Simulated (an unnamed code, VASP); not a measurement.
## One calculation of Sn, two programs

```xyz
12
Lattice="4.0985 2.3663 7.6411 -4.0985 2.3663 7.6411 0.0000 -4.7326 7.6411" Properties=species:S:1:pos:R:3 pbc="T T T"
Sn   -2.5163    1.4528    5.2610
Sn    0.0000   -2.9056    5.2610
Sn    2.5163    1.4528    5.2610
Sn    2.5163   -1.4528   17.6624
Sn   -2.5163   -1.4528   17.6624
Sn    0.0000    2.9056   17.6624
Sn   -1.5605    0.9010    8.3056
Sn    0.0000   -1.8019    8.3056
Sn    1.5605    0.9010    8.3056
Sn    1.5605   -0.9010   14.6177
Sn   -1.5605   -0.9010   14.6177
Sn    0.0000    1.8019   14.6177
```

Alike in both runs: functional r2SCAN; k mesh 3 × 3 × 3; occupations gaussian, width 0.1 eV; no spin polarisation.

The unnamed code relaxed the structure, and its values are those at the end. VASP's run is a single point on that final structure, the one shown.

|  | VASP | unnamed code |
| --- | --- | --- |
| version | VASP 6.6.1 | unnamed code |
| potentials or method | VASP PAW PBE potentials, release 64 (Sn_d) | scalar-relativistic, plane waves, PAW |
| plane-wave cutoff (eV) | 520 | 500 |
| valence electrons in the cell | 168 | 168 |

VASP gave:

```
gap on the k mesh at the Fermi level (eV) : none
pressure (GPa)                            : 0.0
rms of the force components (eV/Å)        : 0.010
```

Estimate the unnamed code's values.

gap on the k mesh at the Fermi level (eV): none; pressure (GPa): 0.0; rms of the force components (eV/Å): 0.008.

VASP's potentials were made for PBE, not for r2SCAN. A gap of «none» marks a metal or a gap that the smearing closes.
